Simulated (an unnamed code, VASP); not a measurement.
# Zr2N in VASP and in the unnamed code

Contents of POSCAR:

```
Zr2N
1.0
    5.2545408803      0.0000000000      0.0000000000
    0.0000000000      5.2545408803      0.0000000000
    0.0000000000      0.0000000000      3.3004444795
Zr N
4 2
Direct
    0.2965720823      0.2965720823      0.0000000000
    0.7034279177      0.7034279177      0.0000000000
    0.7965720823      0.2034279177      0.5000000000
    0.2034279177      0.7965720823      0.5000000000
    0.0000000000      0.0000000000      0.0000000000
    0.5000000000      0.5000000000      0.5000000000
```

INCAR.step1

```
SYSTEM = Zr2N
PREC = Accurate
ENCUT = 520
ISMEAR = 0
SIGMA = 0.15
LREAL = .False.
LASPH = .True.
NELM = 80
NBANDS = 38
GGA = PE
ALGO = Normal
EDIFF = 1E-4
LWAVE = .True.
LCHARG = .False.
```

INCAR.step2

```
SYSTEM = Zr2N
PREC = Accurate
ENCUT = 520
EDIFF = 1E-6
ISMEAR = 0
SIGMA = 0.15
LREAL = .False.
LASPH = .True.
NELM = 80
ALGO = Normal
ISIF = 2
LWAVE = .False.
LCHARG = .True.
METAGGA = R2SCAN
LMIXTAU = .True.
LELF = .True.
LVHAR = .True.
NBANDS = 38
ISTART = 1
```

Contents of KPOINTS:

```
regular mesh
0
Gamma
  10 10 14
  0 0 0
```

Input for the unnamed code:

```yaml
crystal:
  lattice:
    - [5.2545408803, 0.0, 0.0]
    - [0.0, 5.2545408803, 0.0]
    - [0.0, 0.0, 3.3004444795]
  atoms:
    - { symbol: Zr, position: [0.2965720823, 0.2965720823, 0.0] }
    - { symbol: Zr, position: [0.7034279177, 0.7034279177, 0.0] }
    - { symbol: Zr, position: [0.7965720823, 0.2034279177, 0.5] }
    - { symbol: Zr, position: [0.2034279177, 0.7965720823, 0.5] }
    - { symbol: "N", position: [0.0, 0.0, 0.0] }
    - { symbol: "N", position: [0.5, 0.5, 0.5] }
basis:
  ecutwfc: 500
kpoints:
  mp_grid: { grid: [10, 10, 14] }
hamiltonian:
  xc: r2scan
scf:
  occupations: { method: gaussian, width: 0.15 }
output:
  forces: true
  stress: true
  eigenvalues: true
```

Change from the starting cell: strain -0.030 along x and y, +0.000 along z, atoms carried along.

Alike in both runs: task single point; functional r2SCAN; k mesh 10 × 10 × 14; occupations gaussian, width 0.15 eV; no spin polarisation.

```csv
,VASP,unnamed code
version,VASP 6.6.1,unnamed code
potentials or method,"VASP PAW PBE potentials, release 64 (Zr_sv, N)","scalar-relativistic, plane waves, PAW"
plane-wave cutoff (eV),520,500
valence electrons in the cell,58,58
```

|  | VASP | unnamed code | unnamed code less VASP |
| --- | --- | --- | --- |
| gap on the k mesh at the Fermi level (eV) | none | none | - |
| pressure (GPa) | 12.8 | 12.6 | -0.21 |
| traceless stress, the component that is largest in VASP (GPa) | -5.07 | -5.09 | -0.017 |
| rms of the force components (eV/Å) | 0.089 | 0.087 | -0.0017 |

VASP's potentials were made for PBE, not for r2SCAN. Atom by atom the forces differ by 0.002 eV/Å (rms over components). A gap of «none» marks a metal or a gap that the smearing closes. The functional is the same, so the differences come from potentials, cutoffs and numerics.

Time and hardware:

|  | VASP | unnamed code |
| --- | --- | --- |
| wall time | not given | 31 s |
| run on | 1 core | 2 threads |
| processor | virtual AMD Turin | Arm Neoverse V2 |
| launch command | `mpirun -np 1 vasp_std > vasp.out` | `dft run input.yaml --threads 2 --pin off --max-ram 5120MiB --backend cpu --events-out ev --progress --plain --runs-dir out` |

Each run was timed once on a host shared with other jobs, which can slow it. A time includes anything else that the run computed. The unnamed code was a development build.
